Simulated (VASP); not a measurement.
# AgI (F-43m) in VASP: notebook

AgI is run at these levels: PBEsol; tasks: single point.

All numbers are computed with VASP 6.6.1; they aren't measurements. Logs are shortened: lines on timing, memory, paths and dates and some standing lists are left out, and cuts for length are marked.

## (1) The cell of the first run

Symmetry: F-43m, No. 216, cubic system. Conventional cell: a = 6.473 Å, b = 6.473 Å, c = 6.473 Å, α = 90.00°, β = 90.00°, γ = 90.00°. Ag (site symmetry -43m) has 4 I at 2.80 Å within 3.7 Å. Within 3.7 Å of I (site symmetry -43m) lie 4 Ag at 2.80 Å.

## (2) Single point, PBEsol

Input file INCAR:

```
SYSTEM = AgI
PREC     = Accurate       ! precision mode
ENCUT    = 500            ! plane-wave cutoff, eV
EDIFF    = 1E-6           ! SCF threshold, eV
ISMEAR   = 0              ! smearing method
SIGMA    = 0.05           ! smearing width, eV
LREAL    = .False.        ! projectors in reciprocal space
LASPH    = .True.         ! aspherical terms in the spheres
NELM     = 120            ! most SCF steps
ALGO     = Normal         ! electronic algorithm
ISIF     = 2              ! what is computed and relaxed
LWAVE    = .False.        ! write WAVECAR
LCHARG   = .False.        ! write CHGCAR
GGA      = PS             ! functional
NBANDS   = 16             ! bands
GGA_COMPAT= .False.
```

Input file KPOINTS:

```
Automatic mesh
0
Gamma
  10 10 10
  0 0 0
```

Input file POSCAR:

```
AgI
1.0
    0.0000000000      3.2364994200      3.2364994200
    3.2364994200      0.0000000000      3.2364994200
    3.2364994200      3.2364994200      0.0000000000
Ag I
1 1
Direct
    0.0000000000      0.0000000000      0.0000000000
    0.7500000000      0.7500000000      0.7500000000
```

Potentials or basis: VASP PAW PBE potentials, release 64 (Ag, I).

Started as:

```console
$ cat potpaw_PBE.64/Ag/POTCAR potpaw_PBE.64/I/POTCAR > POTCAR
$ mpirun -np 1 vasp_std > vasp.out
```

OUTCAR:

```text
SYSTEM = AgI
   PREC = Accurate
   ENCUT = 500
   EDIFF = 1E-6
   ISMEAR = 0
   LREAL = .False.
   LASPH = .True.
   NELM = 120
   ISIF = 2
   GGA = PS

 ion  position               nearest neighbor table
   1  0.000  0.000  0.000-   2 2.80   2 2.80   2 2.80   2 2.80
   2  0.750  0.750  0.750-   1 2.80   1 2.80   1 2.80   1 2.80

  LATTYP: Found a face centered cubic cell.
 ALAT       =     6.4729988400

  Lattice vectors:

 A1 = (   0.0000000000,   3.2364994200,   3.2364994200)
 A2 = (   3.2364994200,   0.0000000000,   3.2364994200)
 A3 = (   3.2364994200,   3.2364994200,   0.0000000000)

Analysis of symmetry for initial positions (statically):
=====================================================================
 Subroutine PRICEL returns:
 Original cell was already a primitive cell.

 Routine SETGRP: Setting up the symmetry group for a
 face centered cubic supercell.

 Subroutine GETGRP returns: Found 24 space group operations
 (whereof 24 operations were pure point group operations)
 out of a pool of 48 trial point group operations.

The static configuration has the point symmetry T_d .

Analysis of symmetry for dynamics (positions and initial velocities):
=====================================================================
 Subroutine PRICEL returns:
 Original cell was already a primitive cell.

 Routine SETGRP: Setting up the symmetry group for a
 face centered cubic supercell.

 Subroutine GETGRP returns: Found 24 space group operations
 (whereof 24 operations were pure point group operations)
 out of a pool of 48 trial point group operations.

The dynamic configuration has the point symmetry T_d .

 Subroutine INISYM returns: Found 24 space group operations
 (whereof 24 operations are pure point group operations),
 and found     1 'primitive' translations

----------------------------------------------------------------------------------------

                                     Primitive cell

  volume of cell :      67.8042

  direct lattice vectors                    reciprocal lattice vectors
     0.000000000  3.236499420  3.236499420    -0.154487900  0.154487900  0.154487900
     3.236499420  0.000000000  3.236499420     0.154487900 -0.154487900  0.154487900
     3.236499420  3.236499420  0.000000000     0.154487900  0.154487900 -0.154487900

  length of vectors
     4.577101374  4.577101374  4.577101374     0.267580893  0.267580893  0.267580893

  position of ions in fractional coordinates (direct lattice)
[... 79 lines left out ...]
   EDIFF  = 0.1E-05   stopping-criterion for ELM
   LREAL  =      F    real-space projection
   EDIFFG = 0.1E-04   stopping-criterion for IOM
   NSW    =      0    number of steps for IOM
   IBRION =     -1    ionic relax: 0-MD 1-quasi-New 2-CG
   NFREE  =      0    steps in history (QN), initial steepest desc. (CG)
   ISIF   =      2    stress and relaxation
   ISYM   =      2    0-nonsym 1-usesym 2-fastsym
   POTIM  = 0.5000    time-step for ionic-motion
   TEBEG  =    0.0;   TEEND  =   0.0 temperature during run
   PSTRESS=    0.0 pullay stress
   NELECT =      18.0000    total number of electrons
   NUPDOWN=      -1.0000    fix difference up-down
   EMIN   =  10.00;   EMAX   =-10.00  energy-range for DOS
   EFERMI =   0.00;   METHOD = LEGACY
   ISMEAR =     0;   SIGMA  =   0.05  broadening in eV -4-tet -1-fermi 0-gaus
   EFERMI_NEDOS =   21; number of points for ismear=-14 and -15
   IALGO  =     38    algorithm
   IMIX   =      4    mixing-type and parameters
     AMIX     =   0.40;   BMIX     =  1.00
     AMIX_MAG =   1.60;   BMIX_MAG =  1.00
  volume/ion in A,a.u.               =      33.90       228.78
  Fermi-wavevector in a.u.,A,eV,Ry     =   1.052156  1.988287 15.062088  1.107032
  Thomas-Fermi vector in A             =   2.187228
   LORBIT       =      0    0 simple, 1 ext, 2 COOP (PROOUT), +10 PAW based schemes
   GGA     = PS    functional components
   LHFCALC =     F    Hartree Fock is set to
   AEXX    =    0.0000 exact exchange contribution
   IVDW    =     0    specifies the selected vdW correction
   LEPSILON=     F    determine dielectric tensor
   LRPA    =     F    only Hartree local field effects (RPA)
 non-spin polarized calculation
 Gauss-broadening in eV      SIGMA  =   0.05
  energy-cutoff  :      500.00
  volume of cell :       67.80
 maximum number of plane-waves:      1759
 NGX is ok and might be reduce to    36

 number of electron      17.9999998 magnetization

 Free energy of the ion-electron system (eV)
  ---------------------------------------------------
  ext. energy  EPLUGINS =         0.00000000
  ---------------------------------------------------
  free energy    TOTEN  =        -5.45407647 eV

  energy without entropy =       -5.45407647  energy(sigma->0) =       -5.45407647

 E-fermi :   3.3414     XC(G=0):  -8.6829

 val. band max:        3.1180784128   @ k =   0.0000   0.0000   0.0000
 cond. band min:       4.3197271038   @ k =   0.0000   0.0000   0.0000
 fundamental gap:      1.2016486910
 Fermi energy:         3.3413922132

 k-point     1 :       0.0000    0.0000    0.0000
  band No.  band energies     occupation
      1      -9.7864      2.00000
      2      -1.1812      2.00000
      3      -1.1812      2.00000
      4      -1.1812      2.00000
      5      -0.0105      2.00000
      6      -0.0105      2.00000
[... 433 lines left out ...]
      3      -0.8337      2.00000
      4      -0.8305      2.00000
      5      -0.0419      2.00000
      6       0.0565      2.00000
[... 8 lines left out ...]
     15      13.8444      0.00000
     16      15.7102      0.00000

 [... further k-points ...]

------------------------ aborting loop because EDIFF is reached ----------------------------------------

  FORCE on cell =-STRESS in cart. coord.  units (eV):
  Direction    XX          YY          ZZ          XY          YZ          ZX
  --------------------------------------------------------------------------------------
  -------------------------------------------------------------------------------------
  Total       -0.1627160     -0.1627160     -0.1627160      0.0000000      0.0000000      0.0000000
  in kB       -3.8448929     -3.8448929     -3.8448929      0.0000000      0.0000000      0.0000000
  external PRESSURE =      -3.8448929 kB  Pullay stress =       0.0000000 kB

 VOLUME and BASIS-vectors are now :
 -----------------------------------------------------------------------------
  energy-cutoff  :      500.00
  volume of cell :       67.80
      direct lattice vectors                 reciprocal lattice vectors
     0.000000000  3.236499420  3.236499420    -0.154487900  0.154487900  0.154487900
     3.236499420  0.000000000  3.236499420     0.154487900 -0.154487900  0.154487900
     3.236499420  3.236499420  0.000000000     0.154487900  0.154487900 -0.154487900

 POSITION                                       TOTAL-FORCE (eV/Angst)
 -----------------------------------------------------------------------------------
      0.00000      0.00000      0.00000        -0.000000     -0.000000      0.000000
      4.85475      4.85475      4.85475         0.000000      0.000000     -0.000000
 -----------------------------------------------------------------------------------
    total drift:                                0.000000      0.000000      0.000000

  FREE ENERGIE OF THE ION-ELECTRON SYSTEM (eV)
  ---------------------------------------------------
  free  energy   TOTEN  =        -5.4540764686 eV

  energy  without entropy=       -5.4540764686  energy(sigma->0) =       -5.45407647
```

OSZICAR:

```text
N       E                     dE             d eps       ncg     rms          rms(c)
DAV:   1     0.879367859697E+02    0.87937E+02   -0.75419E+03  1528   0.917E+02
DAV:   2    -0.234397260879E+01   -0.90281E+02   -0.84772E+02  1824   0.189E+02
DAV:   3    -0.553203494606E+01   -0.31881E+01   -0.31812E+01  1896   0.374E+01
DAV:   4    -0.557988991678E+01   -0.47855E-01   -0.47853E-01  2288   0.430E+00
DAV:   5    -0.558007898438E+01   -0.18907E-03   -0.18907E-03  1960   0.231E-01    0.542E+00
DAV:   6    -0.545695104316E+01    0.12313E+00   -0.38150E-01  1608   0.835E+00    0.406E+00
DAV:   7    -0.545509238100E+01    0.18587E-02   -0.43131E-02  1664   0.126E+00    0.187E+00
DAV:   8    -0.545394999124E+01    0.11424E-02   -0.20543E-03  1904   0.386E-01    0.266E-01
DAV:   9    -0.545401588699E+01   -0.65896E-04   -0.32797E-04  1864   0.221E-01    0.381E-02
DAV:  10    -0.545404747715E+01   -0.31590E-04   -0.26285E-05  1904   0.365E-02    0.177E-02
DAV:  11    -0.545407641337E+01   -0.28936E-04   -0.31970E-05  1720   0.336E-02    0.505E-03
DAV:  12    -0.545407646857E+01   -0.55195E-07   -0.55707E-07  1488   0.738E-03
   1 F= -.54540765E+01 E0= -.54540765E+01  d E =-.183811E-12
```

Wall time 53 s (1 thread of Oxide Virtual Turin-like, shared host); peak memory 0.19 GiB.

What came out:

| Property | Result |
| --- | --- |
| Free energy | -5.4541 eV |
| Pressure | -0.4 GPa |
| Band gap on the k mesh | 1.20 eV |

Caveat: the PAW data sets were made with another functional, which shifts forces and pressure a little; spin-orbit coupling is left out, which moves the levels of the heavy elements. A k mesh can miss the band edges.

## (3) Single point, PBEsol, non-collinear spin, zero start, spin-orbit coupling (32.55 Å³/atom)

This run uses another cell than the first one, of 32.55 Å³/atom.

Input file INCAR:

```
ALGO = Normal
EDIFF = 1E-6
ENCUT = 500
GGA = PS
GGA_COMPAT = False
ISIF = 2
ISMEAR = 0
LASPH = True
LCHARG = False
LMAXMIX = 4
LORBIT = 11
LORBMOM = True
LREAL = False
LSORBIT = True
LWAVE = False
MAGMOM = 0 0 0 0 0 0
NBANDS = 30
NELM = 200
PREC = Accurate
SIGMA = 0.05
```

Input file KPOINTS:

```
k-points
0
Gamma
  6 6 6
```

Input file POSCAR:

```
AgI
1.0
    0.0000000000      3.1927575793      3.1927575793
    3.1927575793      0.0000000000      3.1927575793
    3.1927575793      3.1927575793      0.0000000000
Ag I
1 1
Direct
    0.0000000000      0.0000000000      0.0000000000
    0.7500000000      0.7500000000      0.7500000000
```

Potentials or basis: VASP PAW PBE potentials, release 64 (Ag, I).

Started as:

```console
$ cat potpaw_PBE.64/Ag/POTCAR potpaw_PBE.64/I/POTCAR > POTCAR
$ mpirun -np 1 vasp_ncl > vasp.out
```

OUTCAR:

```text
EDIFF = 1E-6
   ENCUT = 500
   GGA = PS
   ISIF = 2
   ISMEAR = 0
   LASPH = True
   LORBIT = 11
   LREAL = False
   LSORBIT = True
   NELM = 200
   PREC = Accurate

 ion  position               nearest neighbor table
   1  0.000  0.000  0.000-   2 2.77   2 2.77   2 2.77   2 2.77
   2  0.750  0.750  0.750-   1 2.77   1 2.77   1 2.77   1 2.77

  LATTYP: Found a face centered cubic cell.
 ALAT       =     6.3855151586

  Lattice vectors:

 A1 = (   0.0000000000,   3.1927575793,   3.1927575793)
 A2 = (   3.1927575793,   0.0000000000,   3.1927575793)
 A3 = (   3.1927575793,   3.1927575793,   0.0000000000)

Analysis of symmetry for initial positions (statically):
[... 1012 lines left out ...]
    -0.0000857    -0.0000214     0.0000000    -0.0000214     0.0000000
 l=   3
     0.0000000     0.0000000     0.0000000     0.0000000     0.0000000     0.0000000     0.0000000
     0.0000000     0.0000000     0.0000000     0.0000000     0.0000000     0.0000000     0.0000000
     0.0000000     0.0000000     0.0000000     0.0000000     0.0000000     0.0000000     0.0000000
     0.0000000     0.0000000     0.0000000     0.0000000     0.0000000     0.0000000     0.0000000
     0.0000000     0.0000000     0.0000000     0.0000000     0.0000000     0.0000000     0.0000000
     0.0000000     0.0000000     0.0000000     0.0000000     0.0000000     0.0000000     0.0000000
     0.0000000     0.0000000     0.0000000     0.0000000     0.0000000     0.0000000     0.0000000

 total charge

# of ion       s       p       d       tot
------------------------------------------
    1        0.325   0.257   9.282   9.865
    2        1.496   2.749   0.042   4.287
--------------------------------------------------
tot          1.821   3.007   9.325  14.152

 magnetization (x)

# of ion       s       p       d       tot
------------------------------------------
    1        0.000  -0.000   0.000  -0.000
    2        0.000  -0.000  -0.000  -0.000
--------------------------------------------------
tot          0.000  -0.000  -0.000  -0.000

 magnetization (y)

# of ion       s       p       d       tot
------------------------------------------
    1        0.000   0.000   0.000   0.000
    2        0.000  -0.000  -0.000  -0.000
--------------------------------------------------
tot          0.000   0.000  -0.000   0.000

 magnetization (z)

# of ion       s       p       d       tot
------------------------------------------
    1       -0.000  -0.000   0.000  -0.000
    2        0.000   0.000   0.000   0.000
--------------------------------------------------
tot         -0.000  -0.000   0.000  -0.000
```

OSZICAR:

```text
N       E                     dE             d eps       ncg     rms          rms(c)
DAV:   1     0.992964380953E+02    0.99296E+02   -0.75467E+03  1328   0.100E+03
DAV:   2    -0.773703345475E+00   -0.10007E+03   -0.94979E+02  1460   0.218E+02
DAV:   3    -0.565158519472E+01   -0.48779E+01   -0.48437E+01  1558   0.471E+01
DAV:   4    -0.573792420179E+01   -0.86339E-01   -0.86319E-01  1620   0.617E+00
DAV:   5    -0.573938107387E+01   -0.14569E-02   -0.14569E-02  1572   0.750E-01    0.709E+00
DAV:   6    -0.560346321176E+01    0.13592E+00   -0.42478E-01  1422   0.939E+00    0.496E+00
DAV:   7    -0.560256710426E+01    0.89611E-03   -0.65582E-02  1512   0.149E+00    0.280E+00
DAV:   8    -0.560096159170E+01    0.16055E-02   -0.19587E-03  1500   0.413E-01    0.111E+00
DAV:   9    -0.560092887530E+01    0.32716E-04   -0.37210E-04  1490   0.121E-01    0.113E-01
DAV:  10    -0.560097232158E+01   -0.43446E-04   -0.75598E-05  1498   0.113E-01    0.322E-02
DAV:  11    -0.560099861806E+01   -0.26296E-04   -0.14105E-05  1478   0.263E-02    0.174E-02
DAV:  12    -0.560100816943E+01   -0.95514E-05   -0.91549E-06  1446   0.213E-02    0.945E-03
DAV:  13    -0.560100824143E+01   -0.72007E-07   -0.45856E-07  1190   0.481E-03
   1 F= -.56010082E+01 E0= -.56010082E+01  d E =-.125965E-14  mag=     0.0000    -0.0000     0.0000
```

Wall time 1.9 min (1 thread of Oxide Virtual Turin-like, shared host); peak memory 0.37 GiB.

What came out:

```
Free energy                                           : -5.6010 eV
Pressure                                              : 1.1 GPa
Net moment                                            : 0.00 μB per cell
Valence electrons inside the program's atomic spheres : Ag 9.87; I 4.29
```

Moments on the atoms (μB; x, y, z):
```
Ag  0.00 0.00 0.00
I   0.00 0.00 0.00
```

Caveat: the PAW data sets were made with another functional, which shifts forces and pressure a little.

## (4) Single point, PBEsol, non-collinear spin, zero start, spin-orbit coupling

Input file INCAR:

```
PREC     = Accurate       # precision mode
ENCUT    = 500            # plane-wave cutoff, eV
EDIFF    = 1E-6           # SCF threshold, eV
ISMEAR   = 0              # smearing method
SIGMA    = 0.05           # smearing width, eV
LREAL    = F              # projectors in reciprocal space
LASPH    = T              # aspherical terms in the spheres
NELM     = 200            # most SCF steps
ALGO     = Normal         # electronic algorithm
ISIF     = 2              # what is computed and relaxed
LWAVE    = F              # write WAVECAR
LCHARG   = F              # write CHGCAR
MAGMOM   = 0 0 0 0 0 0    # initial moments
LORBIT   = 11             # projections on sites
LSORBIT  = T              # spin-orbit coupling
GGA_COMPAT= F            
LORBMOM  = T            
LMAXMIX  = 4              # l up to which the mixer works
GGA      = PS             # functional
NBANDS   = 30             # bands
```

Input file KPOINTS:

```
Automatic mesh
0
Gamma
  6 6 6
```

Input file POSCAR:

```
AgI
1.0
    0.0000000000      3.2364994200      3.2364994200
    3.2364994200      0.0000000000      3.2364994200
    3.2364994200      3.2364994200      0.0000000000
Ag I
1 1
Direct
    0.0000000000      0.0000000000      0.0000000000
    0.7500000000      0.7500000000      0.7500000000
```

Started as:

```console
$ cat potpaw_PBE.64/Ag/POTCAR potpaw_PBE.64/I/POTCAR > POTCAR
$ mpirun -np 1 vasp_ncl > vasp.out
```

It took 1.7 min on 1 thread of Oxide Virtual Turin-like, shared host; peak memory 0.37 GiB.

Results (log left out):

```yaml
Free_energy: -5.6071 eV
Pressure: -0.4 GPa
Net_moment: 0.00 μB per cell
Valence_electrons_inside_the_program's_atomic_spheres: Ag 9.83; I 4.27
```

Moments on the atoms (μB; x, y, z):
```
Ag  0.00 0.00 0.00
I   0.00 0.00 0.00
```

Caveat: the PAW data sets were made with another functional, which shifts forces and pressure a little.

## (5) Single point, PBEsol, non-collinear spin, zero start, spin-orbit coupling (35.60 Å³/atom)

This run uses another cell than the first one, of 35.60 Å³/atom.

Input file INCAR:

```
  PREC = Accurate
  ENCUT = 500
  EDIFF = 1E-6
  ISMEAR = 0
  SIGMA = 0.05
  LREAL = False
  LASPH = True
  NELM = 200
  ALGO = Normal
  ISIF = 2
  LWAVE = False
  LCHARG = True
  MAGMOM = 0 0 0 0 0 0
  LORBIT = 11
  LSORBIT = True
  GGA_COMPAT = False
  LORBMOM = True
  LMAXMIX = 4
  GGA = PS
  LVHAR = True
  NBANDS = 30
```

Input file KPOINTS:

```
regular mesh
0
Gamma
  6 6 6
```

Input file POSCAR:

```
AgI
1.0
    0.0000000000      3.2895662193      3.2895662193
    3.2895662193      0.0000000000      3.2895662193
    3.2895662193      3.2895662193      0.0000000000
Ag I
1 1
Direct
    0.0000000000      0.0000000000      0.0000000000
    0.7500000000      0.7500000000      0.7500000000
```

Started as:

```console
$ cat potpaw_PBE.64/Ag/POTCAR potpaw_PBE.64/I/POTCAR > POTCAR
$ mpirun -np 1 vasp_ncl > vasp.out
```

Run time: 2.2 min. Hardware: 1 thread of Oxide Virtual Turin-like, shared host; peak memory 0.38 GiB.

Results (log left out):

| Item | Value |
| --- | --- |
| Free energy | -5.5846 eV |
| Pressure | -1.7 GPa |
| Net moment | 0.00 μB per cell |
| Valence electrons inside the program's atomic spheres | Ag 9.79; I 4.26 |

Moments on the atoms (μB; x, y, z):
```
Ag  0.00 0.00 0.00
I   0.00 0.00 0.00
```

Caveat: the PAW data sets were made with another functional, which shifts forces and pressure a little.

(Continued in part 2 of 2.)
